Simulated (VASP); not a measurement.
# Na3N: single point with PBEsol

System: Na3N, a slab with vacuum.

```
Na N
1.0
     3.60904    0.00000    0.00000
    -1.20301    3.40264    0.00000
     0.00000    0.00000   24.89355
Na N
3 1
Direct
  0.50000 0.50000 0.34145
  0.06083 0.93917 0.41695
  0.75210 0.24790 0.48874
  0.42440 0.57560 0.43910
```

```
Program                : VASP 6.6.1
Task                   : single point
Functional             : PBEsol
Potentials or basis    : VASP PAW PBE potentials, release 64 (Na_pv, N)
Cutoff                 : 520 eV
k mesh                 : 9 × 9 × 1
Occupations            : gaussian, width 0.1 eV
Spin                   : no spin polarisation
Dipole correction      : yes
Further INCAR settings : ALGO = Normal; EDIFF = 1e-06; NBANDS = 21; NELMDL = -8
```

| Property | Result |
| --- | --- |
| Largest force | 0.030 eV/Å |
| Band gap on the k mesh | zero (bands 13 and 14 overlap by 0.16 eV) |

Forces on the atoms (eV/Å):
```
Na   0.003 -0.002 -0.019
Na  -0.023  0.016  0.011
Na   0.017 -0.012  0.011
N    0.003 -0.002 -0.003
```

Levels at points of the mesh, in eV from the Fermi level:
| k point | band 11 | band 12 | band 13 | band 14 | band 15 | band 16 |
| --- | --- | --- | --- | --- | --- | --- |
| (0.00, 0.00, 0.00) | -2.37 | -1.04 | -0.04 | 0.20 | 0.55 | 1.84 |

It took 11 min on 1 thread of Intel Xeon 8259CL, with other jobs on the host, peak memory 0.47 GiB.

Caveat: the PAW data sets were made with another functional, which shifts forces and pressure a little.
